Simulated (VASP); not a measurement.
# SrTiO3 (P4/mmm) in VASP: further runs

Runs on SrTiO3. Level: PBE+U. Tasks: single point.

Everything below comes from runs of VASP 6.6.1. Logs are shortened: lines on timing, memory, paths and dates and some standing lists are left out, and cuts for length are marked.

## 1. The cell of the first run

Symmetry: P4/mmm, No. 123, tetragonal system. Conventional cell: a = 4.125 Å, b = 4.125 Å, c = 3.850 Å, α = 90.00°, β = 90.00°, γ = 90.00°. Within 3.7 Å of Sr (site symmetry 4/mmm) lie 12 O at 2.82 to 2.92 Å and 8 Ti at 3.49 Å. Ti (site symmetry 4/mmm) has 6 O at 1.92 to 2.06 Å within 2.6 Å. Within 2.7 Å of O (site symmetry mmm) lie 2 Ti at 2.06 Å. O (site symmetry 4/mmm) has 2 Ti at 1.92 Å within 2.6 Å.

## 2. Single point, PBE+U (biaxial strain in the a-b plane: +4.5 %, then relaxed in part)

File INCAR:

```
ALGO = Normal
EDIFF = 1E-7
ENCUT = 520
GGA = PE
ISIF = 2
ISMEAR = 0
LASPH = T
LCHARG = T
LDAU = T
LDAUJ = 0 0 0
LDAUL = -1 2 -1
LDAUPRINT = 1
LDAUTYPE = 2
LDAUU = 0 4 0
LELF = T
LMAXMIX = 4
LREAL = F
LVHAR = T
LWAVE = F
NBANDS = 28
NELM = 150
PREC = Accurate
SIGMA = 0.02
```

File KPOINTS:

```
k-points
0
Gamma
  8 8 8
```

File POSCAR:

```
SrTiO3
1.0
    4.1247506611      0.0000000000      0.0000000000
    0.0000000000      4.1247506611      0.0000000000
    0.0000000000      0.0000000000      3.8498416718
Sr Ti O
1 1 3
Direct
    0.0000000000      0.0000000000      0.0000000000
    0.5000000000      0.5000000000      0.5000000000
    0.5000000000      0.0000000000      0.5000000000
    0.5000000000      0.5000000000      0.0000000000
    0.0000000000      0.5000000000      0.5000000000
```

Potentials or basis: VASP PAW PBE potentials, release 64 (Sr_sv, Ti_sv, O).

On the command line:

```sh
$ cat potpaw_PBE.64/Sr_sv/POTCAR potpaw_PBE.64/Ti_sv/POTCAR potpaw_PBE.64/O/POTCAR > POTCAR
$ mpirun -np 1 vasp_std > vasp.out
```

OUTCAR:

```text
EDIFF = 1E-7
   ENCUT = 520
   GGA = PE
   ISIF = 2
   ISMEAR = 0
   LASPH = T
   LREAL = F
   NELM = 150
   PREC = Accurate

 ion  position               nearest neighbor table
   1  0.000  0.000  0.000-   3 2.82   5 2.82   3 2.82   5 2.82   5 2.82   5 2.82   3 2.82   3 2.82
                             4 2.92   4 2.92   4 2.92   4 2.92   2 3.49   2 3.49   2 3.49   2 3.49
   2  0.500  0.500  0.500-   4 1.92   4 1.92   5 2.06   3 2.06   3 2.06   5 2.06   1 3.49   1 3.49
                             1 3.49   1 3.49   1 3.49   1 3.49   1 3.49   1 3.49
   3  0.500  0.000  0.500-   2 2.06   2 2.06   1 2.82   1 2.82   1 2.82   1 2.82
   4  0.500  0.500  0.000-   2 1.92   2 1.92   1 2.92   1 2.92   1 2.92   1 2.92
   5  0.000  0.500  0.500-   2 2.06   2 2.06   1 2.82   1 2.82   1 2.82   1 2.82

  LATTYP: Found a simple tetragonal cell.
 ALAT       =     4.1247506611
 C/A-ratio  =     0.9333513679

  Lattice vectors:

 A1 = (   4.1247506611,   0.0000000000,   0.0000000000)
 A2 = (   0.0000000000,   4.1247506611,   0.0000000000)
 A3 = (   0.0000000000,   0.0000000000,   3.8498416718)

Analysis of symmetry for initial positions (statically):
=====================================================================
 Subroutine PRICEL returns:
 Original cell was already a primitive cell.

 Routine SETGRP: Setting up the symmetry group for a
 simple tetragonal supercell.

 Subroutine GETGRP returns: Found 16 space group operations
 (whereof 16 operations were pure point group operations)
 out of a pool of 16 trial point group operations.

The static configuration has the point symmetry D_4h.

Analysis of symmetry for dynamics (positions and initial velocities):
=====================================================================
 Subroutine PRICEL returns:
 Original cell was already a primitive cell.

 Routine SETGRP: Setting up the symmetry group for a
 simple tetragonal supercell.

 Subroutine GETGRP returns: Found 16 space group operations
 (whereof 16 operations were pure point group operations)
 out of a pool of 16 trial point group operations.

The dynamic configuration has the point symmetry D_4h.

 Subroutine INISYM returns: Found 16 space group operations
 (whereof 16 operations are pure point group operations),
 and found     1 'primitive' translations

----------------------------------------------------------------------------------------

                                     Primitive cell

  volume of cell :      65.4995

  direct lattice vectors                    reciprocal lattice vectors
     4.124750661  0.000000000  0.000000000     0.242438897  0.000000000  0.000000000
     0.000000000  4.124750661  0.000000000     0.000000000  0.242438897  0.000000000
     0.000000000  0.000000000  3.849841672     0.000000000  0.000000000  0.259750942

  length of vectors
     4.124750661  4.124750661  3.849841672     0.242438897  0.242438897  0.259750942

  position of ions in fractional coordinates (direct lattice)
     0.000000000  0.000000000  0.000000000
     0.500000000  0.500000000  0.500000000
     0.500000000  0.000000000  0.500000000
     0.500000000  0.500000000  0.000000000
     0.000000000  0.500000000  0.500000000

  ion indices of the primitive-cell ions
   primitive index   ion index
                 1           1
                 2           2
                 3           3
                 4           4
                 5           5

----------------------------------------------------------------------------------------

 KPOINTS: k-points

Automatic generation of k-mesh.
 Grid dimensions read from file:
 generate k-points for:    8    8    8

 Generating k-lattice:

  Cartesian coordinates                     Fractional coordinates (reciprocal lattice)
     0.030304862  0.000000000  0.000000000     0.125000000  0.000000000  0.000000000
[... 54 lines left out ...]
   LNONCOLLINEAR =      F non collinear calculations
   LSORBIT =      F    spin-orbit coupling
   LASPH  =      T    aspherical Exc in radial PAW
   ENCUT  =  520.0 eV  38.22 Ry    6.18 a.u.   7.67  7.67  7.16*2*pi/ulx,y,z
   NELM   =    150;   NELMIN=  2; NELMDL= -5     # of ELM steps
   EDIFF  = 0.1E-06   stopping-criterion for ELM
   LREAL  =      F    real-space projection
   EDIFFG = 0.1E-05   stopping-criterion for IOM
   NSW    =      0    number of steps for IOM
   IBRION =     -1    ionic relax: 0-MD 1-quasi-New 2-CG
   NFREE  =      0    steps in history (QN), initial steepest desc. (CG)
   ISIF   =      2    stress and relaxation
   ISYM   =      2    0-nonsym 1-usesym 2-fastsym
   POTIM  = 0.5000    time-step for ionic-motion
   TEBEG  =    0.0;   TEEND  =   0.0 temperature during run
   PSTRESS=    0.0 pullay stress
   NELECT =      40.0000    total number of electrons
   NUPDOWN=      -1.0000    fix difference up-down
   EMIN   =  10.00;   EMAX   =-10.00  energy-range for DOS
   EFERMI =   0.00;   METHOD = LEGACY
   ISMEAR =     0;   SIGMA  =   0.02  broadening in eV -4-tet -1-fermi 0-gaus
   EFERMI_NEDOS =   21; number of points for ismear=-14 and -15
   IALGO  =     38    algorithm
   IMIX   =      4    mixing-type and parameters
     AMIX     =   0.40;   BMIX     =  1.00
     AMIX_MAG =   1.60;   BMIX_MAG =  1.00
  volume/ion in A,a.u.               =      13.10        88.40
  Fermi-wavevector in a.u.,A,eV,Ry     =   1.388935  2.624707 26.247567  1.929142
  Thomas-Fermi vector in A             =   2.513014
   LORBIT       =      0    0 simple, 1 ext, 2 COOP (PROOUT), +10 PAW based schemes
 LDA+U is selected, type is set to LDAUTYPE =  2
   angular momentum for each species LDAUL =    -1    2   -1
   U (eV)           for each species LDAUU =   0.0  4.0  0.0
   J (eV)           for each species LDAUJ =   0.0  0.0  0.0
   GGA     = PE    functional components
   LHFCALC =     F    Hartree Fock is set to
   AEXX    =    0.0000 exact exchange contribution
   IVDW    =     0    specifies the selected vdW correction
   LEPSILON=     F    determine dielectric tensor
   LRPA    =     F    only Hartree local field effects (RPA)
 non-spin polarized calculation
 Gauss-broadening in eV      SIGMA  =   0.02
  energy-cutoff  :      520.00
  volume of cell :       65.50
 maximum number of plane-waves:      1790
 NGX is ok and might be reduce to    32

atom =   2  type =  2  l = 2

 onsite density matrix

spin component  1

  0.0894 -0.0000  0.0000  0.0000 -0.0000
 -0.0000  0.1063  0.0000  0.0000  0.0000
  0.0000  0.0000  0.2578  0.0000  0.0000
  0.0000  0.0000  0.0000  0.1063 -0.0000
 -0.0000  0.0000  0.0000 -0.0000  0.2146

spin component  2

  0.0894 -0.0000  0.0000  0.0000 -0.0000
 -0.0000  0.1063  0.0000  0.0000  0.0000
  0.0000  0.0000  0.2578  0.0000  0.0000
  0.0000  0.0000  0.0000  0.1063 -0.0000
 -0.0000  0.0000  0.0000 -0.0000  0.2146

 occupancies and eigenvectors

  o =  0.0894  v =  1.0000  0.0000  0.0000  0.0000  0.0000  0.0000  0.0000  0.0000  0.0000  0.0000      0.0000  0.0000  0.0000  0.0000  0.0000  0.0000  0.0000  0.0000  0.0000  0.0000
  o =  0.0894  v =  0.0000  0.0000  0.0000  0.0000  0.0000  1.0000  0.0000  0.0000  0.0000  0.0000      0.0000  0.0000  0.0000  0.0000  0.0000  0.0000  0.0000  0.0000  0.0000  0.0000
  o =  0.1063  v =  0.0000 -0.3981 -0.0000 -0.9174  0.0000  0.0000  0.0000  0.0000  0.0000  0.0000      0.0000  0.0000  0.0000  0.0000  0.0000  0.0000  0.0000  0.0000  0.0000  0.0000
  o =  0.1063  v =  0.0000  0.0000  0.0000  0.0000  0.0000  0.0000 -0.3981 -0.0000 -0.9174  0.0000      0.0000  0.0000  0.0000  0.0000  0.0000  0.0000  0.0000  0.0000  0.0000  0.0000
  o =  0.1063  v =  0.0000  0.0000  0.0000  0.0000  0.0000  0.0000  0.9174 -0.0000 -0.3981 -0.0000      0.0000  0.0000  0.0000  0.0000  0.0000  0.0000  0.0000  0.0000  0.0000  0.0000
  o =  0.1063  v =  0.0000  0.9174 -0.0000 -0.3981 -0.0000  0.0000  0.0000  0.0000  0.0000  0.0000      0.0000  0.0000  0.0000  0.0000  0.0000  0.0000  0.0000  0.0000  0.0000  0.0000
  o =  0.2146  v =  0.0000  0.0000  0.0000  0.0000  0.0000  0.0000  0.0000 -0.0000 -0.0000  1.0000      0.0000  0.0000  0.0000  0.0000  0.0000  0.0000  0.0000  0.0000  0.0000  0.0000
  o =  0.2146  v =  0.0000  0.0000 -0.0000 -0.0000  1.0000  0.0000  0.0000  0.0000  0.0000  0.0000      0.0000  0.0000  0.0000  0.0000  0.0000  0.0000  0.0000  0.0000  0.0000  0.0000
  o =  0.2578  v =  0.0000  0.0000  0.0000  0.0000  0.0000  0.0000  0.0000 -1.0000  0.0000 -0.0000      0.0000  0.0000  0.0000  0.0000  0.0000  0.0000  0.0000  0.0000  0.0000  0.0000
  o =  0.2578  v =  0.0000  0.0000 -1.0000  0.0000 -0.0000  0.0000  0.0000  0.0000  0.0000  0.0000      0.0000  0.0000  0.0000  0.0000  0.0000  0.0000  0.0000  0.0000  0.0000  0.0000

 number of electron      40.0000026 magnetization

 Free energy of the ion-electron system (eV)
  ---------------------------------------------------
  ext. energy  EPLUGINS =         0.00000000
  ---------------------------------------------------
  free energy    TOTEN  =       -37.22265249 eV

  energy without entropy =      -37.22265249  energy(sigma->0) =      -37.22265249

 E-fermi :   3.6763     XC(G=0): -10.7832

 val. band max:        3.5649963572   @ k =   0.5000   0.5000   0.5000
 cond. band min:       5.6681402805   @ k =   0.0000   0.0000   0.0000
 fundamental gap:      2.1031439234
 Fermi energy:         3.6763047245

 k-point     1 :       0.0000    0.0000    0.0000
  band No.  band energies     occupation
      1     -54.3725      2.00000
      2     -30.5287      2.00000
      3     -30.5184      2.00000
      4     -30.5184      2.00000
      5     -29.5400      2.00000
      6     -13.7016      2.00000
[... 733 lines left out ...]
     27      10.8150      0.00000
     28      11.7349      0.00000

 [... further k-points ...]

------------------------ aborting loop because EDIFF is reached ----------------------------------------

  FORCE on cell =-STRESS in cart. coord.  units (eV):
  Direction    XX          YY          ZZ          XY          YZ          ZX
  --------------------------------------------------------------------------------------
  -------------------------------------------------------------------------------------
  Total       -4.3576485     -4.3576485      1.3628975      0.0000000      0.0000000      0.0000000
  in kB     -106.5919737   -106.5919737     33.3376898      0.0000000      0.0000000      0.0000000
  external PRESSURE =     -59.9487525 kB  Pullay stress =       0.0000000 kB

 VOLUME and BASIS-vectors are now :
 -----------------------------------------------------------------------------
  energy-cutoff  :      520.00
  volume of cell :       65.50
      direct lattice vectors                 reciprocal lattice vectors
     4.124750661  0.000000000  0.000000000     0.242438897  0.000000000  0.000000000
     0.000000000  4.124750661  0.000000000     0.000000000  0.242438897  0.000000000
     0.000000000  0.000000000  3.849841672     0.000000000  0.000000000  0.259750942

 POSITION                                       TOTAL-FORCE (eV/Angst)
 -----------------------------------------------------------------------------------
      0.00000      0.00000      0.00000         0.000000      0.000000      0.000000
      2.06238      2.06238      1.92492         0.000000      0.000000      0.000000
      2.06238      0.00000      1.92492         0.000000      0.000000      0.000000
      2.06238      2.06238      0.00000         0.000000      0.000000      0.000000
      0.00000      2.06238      1.92492         0.000000      0.000000      0.000000
 -----------------------------------------------------------------------------------
    total drift:                                0.000000     -0.000000     -0.000000

  FREE ENERGIE OF THE ION-ELECTRON SYSTEM (eV)
  ---------------------------------------------------
  free  energy   TOTEN  =       -37.2226524887 eV

  energy  without entropy=      -37.2226524887  energy(sigma->0) =      -37.22265249
```

Run time: 3.7 min. Hardware: 1 thread of Intel Xeon 8259CL, shared host; peak memory 0.28 GiB.

What came out:

- Free energy: -37.2227 eV
- Pressure: -6.0 GPa
- Band gap on the k mesh: 2.10 eV (least direct gap 2.54 eV)

Stress tensor (GPa, compression positive):
```
-10.66   0.00   0.00
  0.00 -10.66   0.00
  0.00   0.00   3.33
```

Eigenvalues of the final occupation matrices:
```tsv
site	spin	trace	eigenvalues
site 2 d	1	0.77	0.09 0.11 0.11 0.21 0.26
site 2 d	2	0.77	0.09 0.11 0.11 0.21 0.26
```

Caveat: the cell differs from its parent crystal (biaxial strain in the a-b plane: +4.5 %, then relaxed in part); the stress differs along the axes, from -11 to 3 GPa. A k mesh can miss the band edges.

[end of part 1 of 2]
